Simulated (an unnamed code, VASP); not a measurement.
## Ta2N in VASP and in the unnamed code

Contents of INCAR:

```
SYSTEM = Ta2N
  PREC = Accurate
  ENCUT = 520
  EDIFF = 1E-6
  ISMEAR = 0
  SIGMA = 0.15
  LREAL = .FALSE.
  LASPH = .TRUE.
  NELM = 100
  ALGO = Normal
  ISIF = 2
  LWAVE = .FALSE.
  LCHARG = .FALSE.
  GGA = PS
  NBANDS = 20
```

Contents of KPOINTS:

```
regular mesh
0
G
  18 18 10
  0 0 0
```

The input POSCAR:

```
Ta2N
1.0
    3.1077320281      0.0000000000      0.0000000000
   -1.5538660140      2.6913748845      0.0000000000
    0.0000000000      0.0000000000      4.4490291714
Ta N
2 1
Direct
    0.6666666667      0.3333333333      0.7463700642
    0.3333333333      0.6666666667      0.2536299358
    0.0000000000      0.0000000000      0.0000000000
```

Input for the unnamed code:

```yaml
crystal:
  lattice:
    - [3.1077320281, 0.0, 0.0]
    - [-1.553866014, 2.6913748845, 0.0]
    - [0.0, 0.0, 4.4490291714]
  atoms:
    - { symbol: Ta, position: [0.6666666667, 0.3333333333, 0.7463700642] }
    - { symbol: Ta, position: [0.3333333333, 0.6666666667, 0.2536299358] }
    - { symbol: "N", position: [0.0, 0.0, 0.0] }
basis:
  ecutwfc: 520.0
kpoints:
  mp_grid: { grid: [18, 18, 10] }
hamiltonian:
  xc: pbesol
  pseudopotentials: { kind: paw, paw: { folder: soft_1 } }
scf:
  occupations: { method: gaussian, width: 0.15 }
output:
  forces: true
  stress: true
  eigenvalues: true
  write_density: true
  write_potential: true
  elf: true
  volumetric_format: npy
```

Alike in both runs: task single point; functional PBEsol; k mesh 18 × 18 × 10; occupations gaussian, width 0.15 eV; no spin polarisation.

|  | VASP | unnamed code |
| --- | --- | --- |
| version | VASP 6.6.1 | unnamed code |
| potentials or method | VASP PAW PBE potentials, release 64 (Ta_pv, N) | scalar-relativistic, plane waves, PAW |
| plane-wave cutoff (eV) | 520 | 520 |
| valence electrons in the cell | 27 | 31 |

|  | VASP | unnamed code | unnamed code less VASP |
| --- | --- | --- | --- |
| gap on the k mesh at the Fermi level (eV) | none | none | - |
| pressure (GPa) | 23.1 | 22.3 | -0.87 |
| traceless stress, the component that is largest in VASP (GPa) | 17.32 | 17.40 | +0.081 |
| rms of the force components (eV/Å) | 0.120 | 0.153 | +0.0330 |

VASP's potentials were made for PBE, not for PBEsol, and the unnamed code warns of the same on its side. Atom by atom the forces differ by 0.033 eV/Å (rms over components). A gap of «none» marks a metal or a gap that the smearing closes. The functional is the same, so the differences come from potentials, cutoffs and numerics. VASP's potentials hold 27 valence electrons a cell and the unnamed code's 31, so a difference there can come from the potentials and not from the codes.

Neither program's run includes spin-orbit coupling.

Run times:

|  | VASP | unnamed code |
| --- | --- | --- |
| wall time | not given | 5.8 s |
| run on | 1 core | 2 threads |
| processor | Intel Xeon Platinum 8488C (Sapphire Rapids) | Intel Xeon 6975P-C (Granite Rapids) |
| launch command | `mpirun -np 1 vasp_std > vasp.out` | `dft run input.yaml --threads 2 --pin off --max-ram 4096MiB --backend cpu --events-out ev --progress --plain --runs-dir out` |

Each run was timed once on a host shared with other jobs, which can slow it. A run may also have computed things that aren't shown. The unnamed code was a development build.
